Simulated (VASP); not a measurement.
# GeW (NiAs type) (P6_3/mmc) in VASP: single point with PBE

Aim: the single point of GeW (NiAs type) with PBE.

Program: VASP 6.6.1. These are calculated values, not measurements. Logs are shortened: lines on timing, memory, paths and dates and some standing lists are left out, and cuts for length are marked.

**1. The cell of the first run**

It takes space group P6_3/mmc (No. 194, hexagonal). Conventional cell: a = 2.718 Å, b = 2.718 Å, c = 7.415 Å, α = 90.00°, β = 90.00°, γ = 120.00°. Within 3.2 Å of W (site symmetry -3m) lie 6 Ge at 2.43 Å and 6 W at 2.72 Å. Ge (site symmetry -6m2) has 6 W at 2.43 Å and 6 Ge at 2.72 Å within 3.2 Å.

**2. Single point, PBE**

INCAR reads:

```
SYSTEM = GeW
PREC = Accurate
ENCUT = 500
EDIFF = 1E-6
ISMEAR = -1
SIGMA = 0.08
LREAL = .FALSE.
LASPH = .TRUE.
NELM = 120
ALGO = Normal
ISIF = 2
LWAVE = .FALSE.
LCHARG = .FALSE.
GGA = PE
NBANDS = 36
GGA_COMPAT = .FALSE.
```

KPOINTS reads:

```
regular mesh
0
G
  11 11 6
  0 0 0
```

POSCAR reads:

```
GeW
1.0
    2.7175148938      0.0000000000      0.0000000000
   -1.3587574469      2.3534369332      0.0000000000
    0.0000000000      0.0000000000      7.4154842407
W Ge
2 2
Direct
    0.0000000000      0.0000000000      0.0000000000
    0.0000000000      0.0000000000      0.5000000000
    0.3333333333      0.6666666667      0.2500000000
    0.6666666667      0.3333333333      0.7500000000
```

Potentials or basis: VASP PAW PBE potentials, release 64 (W_sv, Ge_d).

Run with:

```
cat potpaw_PBE.64/W_sv/POTCAR potpaw_PBE.64/Ge_d/POTCAR > POTCAR
mpirun -np 1 vasp_std > vasp.out
```

OUTCAR:

```text
SYSTEM = GeW
   PREC = Accurate
   ENCUT = 500
   EDIFF = 1E-6
   ISMEAR = -1
   LREAL = .FALSE.
   LASPH = .TRUE.
   NELM = 120
   ISIF = 2
   GGA = PE

 ion  position               nearest neighbor table
   1  0.000  0.000  0.000-   3 2.43   4 2.43   4 2.43   3 2.43   4 2.43   3 2.43
   2  0.000  0.000  0.500-   3 2.43   4 2.43   4 2.43   3 2.43   4 2.43   3 2.43
   3  0.333  0.667  0.250-   1 2.43   2 2.43   1 2.43   2 2.43   1 2.43   2 2.43
   4  0.667  0.333  0.750-   1 2.43   2 2.43   1 2.43   2 2.43   1 2.43   2 2.43

  LATTYP: Found a hexagonal cell.
 ALAT       =     2.7175148938
 C/A-ratio  =     2.7287740934

  Lattice vectors:

 A1 = (   2.7175148938,   0.0000000000,   0.0000000000)
 A2 = (  -1.3587574469,   2.3534369332,   0.0000000000)
 A3 = (   0.0000000000,   0.0000000000,   7.4154842407)

Analysis of symmetry for initial positions (statically):
=====================================================================
 Subroutine PRICEL returns:
 Original cell was already a primitive cell.

 Routine SETGRP: Setting up the symmetry group for a
 hexagonal supercell.

 Subroutine GETGRP returns: Found 24 space group operations
 (whereof 12 operations were pure point group operations)
 out of a pool of 24 trial point group operations.

The static configuration has the point symmetry D_3d.
 The point group associated with its full space group is D_6h.

Analysis of symmetry for dynamics (positions and initial velocities):
=====================================================================
 Subroutine PRICEL returns:
 Original cell was already a primitive cell.

 Routine SETGRP: Setting up the symmetry group for a
 hexagonal supercell.

 Subroutine GETGRP returns: Found 24 space group operations
 (whereof 12 operations were pure point group operations)
 out of a pool of 24 trial point group operations.

The dynamic configuration has the point symmetry D_3d.
 The point group associated with its full space group is D_6h.

 Subroutine INISYM returns: Found 24 space group operations
 (whereof 12 operations are pure point group operations),
 and found     1 'primitive' translations

----------------------------------------------------------------------------------------

                                     Primitive cell

  volume of cell :      47.4257

  direct lattice vectors                    reciprocal lattice vectors
     2.717514894  0.000000000  0.000000000     0.367983264  0.212455236  0.000000000
    -1.358757447  2.353436933  0.000000000     0.000000000  0.424910473  0.000000000
[... 90 lines left out ...]
   LREAL  =      F    real-space projection
   EDIFFG = 0.1E-04   stopping-criterion for IOM
   NSW    =      0    number of steps for IOM
   IBRION =     -1    ionic relax: 0-MD 1-quasi-New 2-CG
   NFREE  =      0    steps in history (QN), initial steepest desc. (CG)
   ISIF   =      2    stress and relaxation
   ISYM   =      2    0-nonsym 1-usesym 2-fastsym
   POTIM  = 0.5000    time-step for ionic-motion
   TEBEG  =    0.0;   TEEND  =   0.0 temperature during run
   PSTRESS=    0.0 pullay stress
   NELECT =      56.0000    total number of electrons
   NUPDOWN=      -1.0000    fix difference up-down
   EMIN   =  10.00;   EMAX   =-10.00  energy-range for DOS
   EFERMI =   0.00;   METHOD = LEGACY
   ISMEAR =    -1;   SIGMA  =   0.08  broadening in eV -4-tet -1-fermi 0-gaus
   EFERMI_NEDOS =   21; number of points for ismear=-14 and -15
   IALGO  =     38    algorithm
   IMIX   =      4    mixing-type and parameters
     AMIX     =   0.40;   BMIX     =  1.00
     AMIX_MAG =   1.60;   BMIX_MAG =  1.00
  volume/ion in A,a.u.               =      11.86        80.01
  Fermi-wavevector in a.u.,A,eV,Ry     =   1.730346  3.269879 40.737144  2.994096
  Thomas-Fermi vector in A             =   2.804919
   LORBIT       =      0    0 simple, 1 ext, 2 COOP (PROOUT), +10 PAW based schemes
   GGA     = PE    functional components
   LHFCALC =     F    Hartree Fock is set to
   AEXX    =    0.0000 exact exchange contribution
   IVDW    =     0    specifies the selected vdW correction
   LEPSILON=     F    determine dielectric tensor
   LRPA    =     F    only Hartree local field effects (RPA)
 non-spin polarized calculation
  energy-cutoff  :      500.00
  volume of cell :       47.43
 maximum number of plane-waves:      1230
 NGX is ok and might be reduce to    20

 number of electron      56.0000024 magnetization

 Free energy of the ion-electron system (eV)
  ---------------------------------------------------
  ext. energy  EPLUGINS =         0.00000000
  ---------------------------------------------------
  free energy    TOTEN  =       -29.57031304 eV

  energy without entropy =      -29.53117090  energy(sigma->0) =      -29.55074197

 E-fermi :  14.5604     XC(G=0): -14.6141

 val. band max:       14.5469325562   @ k =   0.3636   0.1818   0.0000
 cond. band min:      14.5838004579   @ k =   0.1818   0.1818   0.0000
 fundamental gap:      0.0368679017
 Fermi energy:        14.5604025859

 k-point     1 :       0.0000    0.0000    0.0000
  band No.  band energies     occupation
      1     -59.1909      2.00000
      2     -59.1891      2.00000
      3     -24.0439      2.00000
      4     -23.9327      2.00000
      5     -22.8770      2.00000
      6     -22.8770      2.00000
[... 925 lines left out ...]
     35      21.1395      0.00000
     36      23.3471      0.00000

 [... further k-points ...]

------------------------ aborting loop because EDIFF is reached ----------------------------------------

  FORCE on cell =-STRESS in cart. coord.  units (eV):
  Direction    XX          YY          ZZ          XY          YZ          ZX
  --------------------------------------------------------------------------------------
  -------------------------------------------------------------------------------------
  Total       33.0222482     33.0222482     33.0530478     -0.0000000     -0.0000000      0.0000000
  in kB     1115.5863855   1115.5863855   1116.6268858     -0.0000000     -0.0000000      0.0000000
  external PRESSURE =    1115.9332190 kB  Pullay stress =       0.0000000 kB

 VOLUME and BASIS-vectors are now :
 -----------------------------------------------------------------------------
  energy-cutoff  :      500.00
  volume of cell :       47.43
      direct lattice vectors                 reciprocal lattice vectors
     2.717514894  0.000000000  0.000000000     0.367983264  0.212455236  0.000000000
    -1.358757447  2.353436933  0.000000000     0.000000000  0.424910473  0.000000000
     0.000000000  0.000000000  7.415484241     0.000000000  0.000000000  0.134852960

 POSITION                                       TOTAL-FORCE (eV/Angst)
 -----------------------------------------------------------------------------------
      0.00000      0.00000      0.00000         0.000000      0.000000      0.000000
      0.00000      0.00000      3.70774         0.000000      0.000000      0.000000
     -0.00000      1.56896      1.85387        -0.000000     -0.000000     -0.000000
      1.35876      0.78448      5.56161        -0.000000      0.000000      0.000000
 -----------------------------------------------------------------------------------
    total drift:                                0.000000     -0.000000      0.000000

  FREE ENERGIE OF THE ION-ELECTRON SYSTEM (eV)
  ---------------------------------------------------
  free  energy   TOTEN  =       -29.5703130417 eV

  energy  without entropy=      -29.5311709040  energy(sigma->0) =      -29.55074197
```

stdout:

```text
POSCAR found type information on POSCAR W Ge
 POSCAR found :  2 types and       4 ions
 scaLAPACK will be used
 LDA part: xc-table for (Slater+PW92), standard interpolation
 POSCAR, INCAR and KPOINTS ok, starting setup
 FFT: planning ... GRIDC
 FFT: planning ... GRID_SOFT
 FFT: planning ... GRID
 WAVECAR not read
 entering main loop
```

It took 94 s on 1 thread of Intel Xeon 8481C, shared host; peak memory 0.22 GiB.

Results:

* Free energy: -29.5703 eV
* Pressure: 111.6 GPa
* Band gap on the k mesh: zero (bands 28 and 29 overlap by 0.48 eV)

Levels at points of the mesh, in eV from the Fermi level:
| k point | band 26 | band 27 | band 28 | band 29 | band 30 | band 31 |
| --- | --- | --- | --- | --- | --- | --- |
| (0.00, 0.00, 0.00) | -1.70 | -1.21 | -1.21 | 1.29 | 1.29 | 2.11 |
| (0.00, 0.00, 0.50) | -1.46 | -1.46 | -1.46 | 1.65 | 1.65 | 1.65 |

Caveat: the cell stands under pressure; spin-orbit coupling is left out, which moves the levels of the heavy elements.

The gap in the log of VASP goes by the Fermi energy; the results here count the filled bands.